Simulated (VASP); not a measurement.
# Al32P (a cell with a defect) in VASP: further runs

Al32P (a cell with a defect) is run at these levels: PBE; tasks: single point.

Program: VASP 6.6.1. These are calculated values, not measurements. Logs are shortened: lines on timing, memory, paths and dates and some standing lists are left out, and cuts for length are marked.

**1. The cell of the first run**

The cell holds a defect, 33 atoms: a = 8.100 Å, b = 8.100 Å, c = 8.100 Å, α = 90.00°, β = 90.00°, γ = 90.00°.

**2. Single point, PBE**

Contents of INCAR:

```
PREC = Accurate
ENCUT = 520
EDIFF = 1E-6
ISMEAR = -1
SIGMA = 0.1
LREAL = Auto
LASPH = T
NELM = 100
ALGO = Normal
ISIF = 2
LWAVE = F
LCHARG = T
GGA = PE
LELF = T
LVHAR = T
NBANDS = 72
```

Contents of KPOINTS:

```
regular mesh
0
Gamma
  2 2 2
```

Contents of POSCAR:

```
Al32P
1.0
    8.1000000000      0.0000000000      0.0000000000
    0.0000000000      8.1000000000      0.0000000000
    0.0000000000      0.0000000000      8.1000000000
Al P
32 1
Direct
    0.4780246914      0.0092962963     -0.0067777778
    0.7408518519      0.2857160494     -0.0491851852
    0.7911851852      0.0083580247      0.2162962963
   -0.0089753086      0.0397407407     -0.0326172840
    0.1718395062      0.3426419753     -0.0872345679
    0.4811234568      0.4970864198     -0.0872592593
    0.7083086420      0.7763703704     -0.0540246914
    0.2430864198      0.0723086420      0.2023209877
    0.5039876543      0.2471358025      0.2110864198
    0.7851975309      0.5655555556      0.2220864198
    0.5151358025      0.0404444444      0.4644938272
    0.7687160494      0.2903827160      0.4464197531
    0.7311111111      0.0532716049      0.7098148148
   -0.0687407407      0.5681604938     -0.0495061728
    0.2679135802      0.7702592593     -0.0094197531
   -0.0390617284      0.2916296296      0.1701604938
    0.1613580247      0.5623209877      0.2102962963
    0.5142222222      0.8166790123      0.2084444444
    0.0180740741      0.0393456790      0.5069012346
    0.2428641975      0.2409259259      0.4845802469
    0.4795061728      0.5472222222      0.4797777778
    0.7495432099      0.8169259259      0.4608148148
    0.2516049383     -0.0028395062      0.7260987654
    0.4952098765      0.2993086420      0.6745679012
    0.7500246914      0.5762222222      0.7300370370
    0.0305925926      0.8268148148      0.1854814815
   -0.0129876543      0.5394320988      0.5055802469
    0.2402962963      0.7850987654      0.4876666667
   -0.0584814815      0.3070123457      0.7098765432
    0.2133209877      0.5657407407      0.7136419753
    0.5003456790      0.7902469136      0.7079753086
    0.0105185185      0.8076049383      0.7185679012
    0.4771604938      0.5224814815      0.1967160494
```

Potentials or basis: VASP PAW PBE potentials, release 64 (Al, P).

The run is started by

```console
$ cat potpaw_PBE.64/Al/POTCAR potpaw_PBE.64/P/POTCAR > POTCAR
$ mpirun -np 1 vasp_std > vasp.out
```

OUTCAR:

```text
PREC = Accurate
   ENCUT = 520
   EDIFF = 1E-6
   ISMEAR = -1
   LREAL = Auto
   LASPH = T
   NELM = 100
   ISIF = 2
   GGA = PE

 ion  position               nearest neighbor table
   1  0.478  0.009  0.993-  18 2.36  15 2.58   8 2.60   9 2.62   7 2.68  23 2.84  31 2.92  13 3.10
                             2 3.11   3 3.11
   2  0.741  0.286  0.951-  16 2.52  29 2.55  13 2.71   6 2.73  14 2.76   4 2.84   9 2.87  25 2.96
                            24 3.00   1 3.11   3 3.14  10 3.18
   3  0.791  0.008  0.216-  26 2.45  22 2.54   4 2.60  16 2.70  18 2.73  12 2.95   7 2.96  19 3.00
                            11 3.02   9 3.03   1 3.11   2 3.14
   4  0.991  0.040  0.967-  26 2.49   3 2.60  16 2.63  32 2.76   8 2.80   2 2.84   5 2.89  23 2.90
                            13 2.97  29 3.03   7 3.13  15 3.14
   5  0.172  0.343  0.913-  30 2.45  29 2.50  14 2.69  16 2.73   6 2.80   4 2.89  17 3.00  23 3.25
                             8 3.26  24 3.27
   6  0.481  0.497  0.913-  33 2.31  24 2.51  25 2.71   2 2.73  30 2.76   5 2.80  15 2.88  31 2.90
                             7 2.93   9 3.16
   7  0.708  0.776  0.946-  25 2.41  14 2.47  31 2.56  18 2.66   1 2.68  10 2.88   6 2.93  13 2.95
                             3 2.96  32 3.07   4 3.13  26 3.28
   8  0.243  0.072  0.202-   9 2.54   1 2.60  26 2.63  20 2.66   4 2.80  16 2.91  15 2.99  18 3.02
                            11 3.07  19 3.08   5 3.26  28 3.28
   9  0.504  0.247  0.211-  33 2.24   8 2.54   1 2.62  11 2.65   2 2.87  12 2.89   3 3.03  20 3.06
                             6 3.16  21 3.27
  10  0.785  0.566  0.222-  14 2.50  33 2.53  16 2.67  22 2.82  27 2.83  12 2.88   7 2.88  26 2.92
                            18 2.99  17 3.05   2 3.18  21 3.24
  11  0.515  0.040  0.464-  22 2.62  13 2.65   9 2.65  24 2.71  20 2.74  18 2.75  31 2.83  12 2.89
                             3 3.02  23 3.03  28 3.04   8 3.07
  12  0.769  0.290  0.446-  29 2.56  27 2.73  16 2.73  10 2.88  24 2.89  13 2.89  11 2.89   9 2.89
                            19 2.91   3 2.95  21 3.14  25 3.27
  13  0.731  0.053  0.710-  11 2.65  29 2.67   2 2.71  24 2.78  22 2.78  31 2.83  19 2.85  12 2.89
                             7 2.95   4 2.97  32 3.01   1 3.10
  14  0.931  0.568  0.950-  25 2.31   7 2.47  10 2.50   5 2.69   2 2.76  32 2.78  17 2.81  16 2.87
                            29 2.88  26 2.94  30 2.98  15 3.20
  15  0.268  0.770  0.991-  26 2.53   1 2.58  17 2.60  18 2.69  30 2.82  23 2.83   6 2.88  31 2.97
                             8 2.99  32 3.05  33 3.11   4 3.14  14 3.20
  16  0.961  0.292  0.170-   2 2.52   4 2.63  10 2.67   3 2.70  12 2.73   5 2.73  17 2.75  14 2.87
                             8 2.91
  17  0.161  0.562  0.210-  26 2.40  33 2.58  15 2.60  16 2.75  27 2.78  14 2.81  28 2.95   5 3.00
                            10 3.05
  18  0.514  0.817  0.208-   1 2.36  33 2.40   7 2.66  15 2.69   3 2.73  11 2.75  22 2.79  10 2.99
                             8 3.02  21 3.11  28 3.18
  19  0.018  0.039  0.507-  20 2.45  32 2.54  23 2.62  28 2.74  29 2.79  22 2.85  13 2.85  12 2.91
                             3 3.00   8 3.08  26 3.12
  20  0.243  0.241  0.485-  19 2.45  24 2.60   8 2.66  11 2.74  23 2.78   9 3.06  29 3.09  21 3.14
                            27 3.19  30 3.23
  21  0.480  0.547  0.480-  33 2.30  24 2.56  31 2.71  28 2.73  30 2.87  25 2.99  22 3.10  18 3.11
[... 223 lines left out ...]
   IMIX   =      4    mixing-type and parameters
     AMIX     =   0.40;   BMIX     =  1.00
     AMIX_MAG =   1.60;   BMIX_MAG =  1.00
  volume/ion in A,a.u.               =      16.10       108.68
  Fermi-wavevector in a.u.,A,eV,Ry     =   0.941233  1.778672 12.053656  0.885919
  Thomas-Fermi vector in A             =   2.068723
   LORBIT       =      0    0 simple, 1 ext, 2 COOP (PROOUT), +10 PAW based schemes
   GGA     = PE    functional components
   LHFCALC =     F    Hartree Fock is set to
   AEXX    =    0.0000 exact exchange contribution
   IVDW    =     0    specifies the selected vdW correction
   LEPSILON=     F    determine dielectric tensor
   LRPA    =     F    only Hartree local field effects (RPA)
 non-spin polarized calculation
  energy-cutoff  :      520.00
  volume of cell :      531.44
 maximum number of plane-waves:     14400
   NGX = 31   NGY = 31   NGZ = 31

 number of electron     101.0000001 magnetization

 Free energy of the ion-electron system (eV)
  ---------------------------------------------------
  ext. energy  EPLUGINS =         0.00000000
  ---------------------------------------------------
  free energy    TOTEN  =      -118.35554419 eV

  energy without entropy =     -117.97813803  energy(sigma->0) =     -118.16684111

 E-fermi :   8.0952     XC(G=0): -10.2537

 val. band max:        8.0856421927   @ k =   0.0000   0.5000   0.0000
 cond. band min:       8.1304834365   @ k =   0.0000   0.0000   0.0000
 fundamental gap:      0.0448412437
 Fermi energy:         8.0952027985

 k-point     1 :       0.0000    0.0000    0.0000
  band No.  band energies     occupation
      1      -4.6299      2.00000
      2      -2.7962      2.00000
      3      -1.2966      2.00000
      4      -1.1298      2.00000
      5      -1.0536      2.00000
      6      -0.9027      2.00000
[... 509 lines left out ...]
     61      10.5468      0.00000
     62      10.7196      0.00000
 [bands above 62 left out]

------------------------ aborting loop because EDIFF is reached ----------------------------------------

  FORCE on cell =-STRESS in cart. coord.  units (eV):
  Direction    XX          YY          ZZ          XY          YZ          ZX
  --------------------------------------------------------------------------------------
  -------------------------------------------------------------------------------------
  Total       27.8502566     32.8754899     34.1636229     -3.9648236     -2.2025434      3.0157479
  in kB       83.9623772     99.1123466    102.9957835    -11.9530683     -6.6401821      9.0918145
  external PRESSURE =      95.3568357 kB  Pullay stress =       0.0000000 kB

 VOLUME and BASIS-vectors are now :
 -----------------------------------------------------------------------------
  energy-cutoff  :      520.00
  volume of cell :      531.44
      direct lattice vectors                 reciprocal lattice vectors
     8.100000000  0.000000000  0.000000000     0.123456790  0.000000000  0.000000000
     0.000000000  8.100000000  0.000000000     0.000000000  0.123456790  0.000000000
     0.000000000  0.000000000  8.100000000     0.000000000  0.000000000  0.123456790

 POSITION                                       TOTAL-FORCE (eV/Angst)
 -----------------------------------------------------------------------------------
      3.87200      0.07530      8.04510         0.595044      1.839562     -2.349370
      6.00090      2.31430      7.70160        -1.267562     -0.368024      0.099423
      6.40860      0.06770      1.75200        -1.289914      1.334104     -0.056043
      8.02730      0.32190      7.83580         0.176600      0.352760     -1.319650
      1.39190      2.77540      7.39340         1.103929     -1.526134      1.320187
      3.89710      4.02640      7.39320        -0.308676      0.545340     -0.393228
[... 25 lines left out ...]
      0.08520      6.54160      5.82040        -1.710668     -0.491416      0.632986
      3.86500      4.23210      1.59340        -0.694362      0.838783     -0.278808
 -----------------------------------------------------------------------------------
    total drift:                               -0.005033     -0.000325     -0.000867

  FREE ENERGIE OF THE ION-ELECTRON SYSTEM (eV)
  ---------------------------------------------------
  free  energy   TOTEN  =      -118.3555441947 eV

  energy  without entropy=     -117.9781380291  energy(sigma->0) =     -118.16684111
```

OSZICAR:

```text
N       E                     dE             d eps       ncg     rms          rms(c)
DAV:   1     0.167184619526E+03    0.16718E+03   -0.35849E+04  1152   0.113E+03
DAV:   2    -0.103516785835E+03   -0.27070E+03   -0.25582E+03  1368   0.153E+02
DAV:   3    -0.120298444416E+03   -0.16782E+02   -0.16171E+02  1424   0.311E+01
DAV:   4    -0.120679321893E+03   -0.38088E+00   -0.37762E+00  1408   0.508E+00
DAV:   5    -0.120685843236E+03   -0.65213E-02   -0.65145E-02  1392   0.752E-01    0.105E+01
DAV:   6    -0.118760570966E+03    0.19253E+01   -0.35472E+00  1344   0.484E+00    0.621E+00
DAV:   7    -0.118432991884E+03    0.32758E+00   -0.10380E+00  1360   0.252E+00    0.259E+00
DAV:   8    -0.118366621870E+03    0.66370E-01   -0.13095E-01  1360   0.950E-01    0.829E-01
DAV:   9    -0.118356864732E+03    0.97571E-02   -0.10140E-02  1392   0.296E-01    0.368E-01
DAV:  10    -0.118355625184E+03    0.12395E-02   -0.41671E-03  1312   0.156E-01    0.176E-01
DAV:  11    -0.118355569193E+03    0.55991E-04   -0.29123E-04  1344   0.532E-02    0.968E-02
DAV:  12    -0.118355549037E+03    0.20156E-04   -0.15063E-04  1336   0.279E-02    0.235E-02
DAV:  13    -0.118355543924E+03    0.51130E-05   -0.12855E-05  1400   0.108E-02    0.114E-02
DAV:  14    -0.118355544195E+03   -0.27092E-06   -0.69672E-06  1288   0.628E-03
   1 F= -.11835554E+03 E0= -.11816684E+03  d E =-.377406E+00
```

Wall time 7.8 min (1 thread of Intel Xeon Platinum 8375C at 2.90GHz (Ice Lake), shared host); peak memory 0.57 GiB.

What came out:

| Property | Result |
| --- | --- |
| Free energy | -118.3555 eV |
| Pressure | 9.5 GPa |
| Largest force | 3.582 eV/Å |
| Band gap on the k mesh | zero (an odd number of electrons rules out a gap without spin polarisation) |

Forces in eV/Å, atoms in the order of the input:
```
Al   0.595  1.840 -2.349
Al  -1.268 -0.368  0.099
Al  -1.290  1.334 -0.056
Al   0.177  0.353 -1.320
Al   1.104 -1.526  1.320
Al  -0.309  0.545 -0.393
Al   0.263  1.846  1.213
Al  -0.743 -0.293  0.246
Al   0.845 -0.957  0.037
Al  -0.333  0.308  0.962
Al  -0.564 -0.254  0.028
Al  -0.652 -0.114 -0.446
Al   0.076 -0.477  0.470
Al   2.666 -0.585  1.067
Al  -0.186 -0.008 -1.253
Al   0.916  0.154  1.208
Al   0.579 -1.815  0.745
Al  -0.004 -0.621  2.004
Al  -1.433 -0.151 -1.239
Al   0.141  1.548 -0.094
Al   0.281  0.224  0.966
Al   0.547 -1.224  0.707
Al   1.056  1.676  0.819
Al   0.319 -0.819  0.361
Al  -1.531 -1.017 -3.075
Al  -0.526 -0.170  1.320
Al  -0.269  0.494 -1.671
Al   0.333  0.292 -1.716
Al   0.745 -0.464 -0.243
Al   1.179 -0.163  0.179
Al  -0.309  0.064 -0.254
Al  -1.711 -0.491  0.633
P   -0.694  0.839 -0.279
```

Caveat: the k points lie up to 0.39 Å⁻¹ apart, too coarse for converged energies and pressures of a metal; the atoms stand as in a frame of molecular dynamics.

[end of part 1 of 2]

The gap in the log of VASP goes by the Fermi energy; the results here count the filled bands.